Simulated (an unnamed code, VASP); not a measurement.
## Sn2C3 in VASP and in the unnamed code

```
Sn C
1.0
     3.61324    2.08610    2.54168
    -3.61324    2.08610    2.54168
     0.00000   -4.17221    2.54168
Sn C
2 3
Direct
  0.31373 0.31373 0.31373
  0.68627 0.68627 0.68627
  0.50000 0.00000 0.50000
  0.50000 0.50000 0.00000
  0.00000 0.50000 0.50000
```

Alike in both runs: task relaxation of cell and atoms; functional PBE; k mesh 4 × 4 × 4; occupations gaussian, width 0.2 eV; no spin polarisation.

```csv
,VASP,unnamed code
version,VASP 6.6.1,unnamed code
potentials or method,"VASP PAW PBE potentials, release 64 (Sn_d, C), cutoff 600 eV","scalar-relativistic, plane waves, PAW"
valence electrons in the cell,40,40
```

```tsv
	VASP	unnamed code	unnamed code less VASP
gap on the k mesh at the Fermi level, each at its own relaxed structure (eV)	none	none	-
relaxed volume (Å³/atom)	16.82	16.90	+0.082
relaxed length of the cell vector where the two differ most in proportion (Å)	4.483	4.491	+0.0080
```

A gap of «none» marks a metal or a gap that the smearing closes.

Noted on VASP's run: the volume moved by over 15 %.

How long it took:

- unnamed code: 77 s of wall time on 1 thread of an Intel Xeon at 2.5 GHz (Skylake/Cascade Lake), started by `dft run input.yaml --threads 1 --pin off --max-ram 2560MiB --backend cpu --events-out ev --progress --plain --runs-dir out`.

Each run was timed once on a shared host, so it is rough. The unnamed code's time covers its whole relaxation, of 9 steps. The unnamed code was a development build. These times show the scale of the cost.
